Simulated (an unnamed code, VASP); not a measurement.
**LuIn2BrO2: VASP beside the unnamed code**

```
Lu In Br O
1.0
     2.01260    1.16197    9.14407
    -2.01260    1.16197    9.14407
     0.00000   -2.32395    9.14407
Lu In Br O
1 2 1 2
Direct
  0.50000 0.50000 0.50000
  0.25120 0.25120 0.25120
  0.74880 0.74880 0.74880
  0.00000 0.00000 0.00000
  0.42144 0.42144 0.42144
  0.57856 0.57856 0.57856
```

Alike in both runs: functional PBE; k mesh 3 × 3 × 3; occupations gaussian, width 0.15 eV; no spin polarisation.

The unnamed code relaxed the structure, and its values are those at the end. VASP's run is a single point on that final structure, the one shown.

|  | VASP | unnamed code |
| --- | --- | --- |
| version | VASP 6.6.1 | unnamed code |
| potentials or method | VASP PAW PBE potentials, release 64 (Lu, In_d, Br, O) | scalar-relativistic, plane waves, PAW |
| plane-wave cutoff (eV) | 600 | 420 |
| valence electrons in the cell | 70 | 70 |

VASP gave:

| Property | Result |
| --- | --- |
| gap on the k mesh at the Fermi level (eV) | none |
| pressure (GPa) | -0.4 |
| rms of the force components (eV/Å) | 0.013 |

Question: What did the unnamed code give for the same quantities?

Answer: gap on the k mesh at the Fermi level (eV): none; pressure (GPa): -0.5; rms of the force components (eV/Å): 0.023.

A gap of «none» marks a metal or a gap that the smearing closes. The functional is the same, so the differences come from potentials, cutoffs and numerics.

The k mesh is coarse, so the values compare programs but aren't converged. Neither program's run includes spin-orbit coupling.

Run times:

- unnamed code: 70 s of wall time on 1 thread of an Intel Xeon at 2.7 GHz, started by `dft run input.yaml --threads 1 --pin off --max-ram 2560MiB --backend cpu --events-out ev --progress --plain --runs-dir out`.

Each run was timed once on a host shared with other jobs, which can slow it. The unnamed code's time covers its whole relaxation, of 13 steps. The unnamed code was a development build.
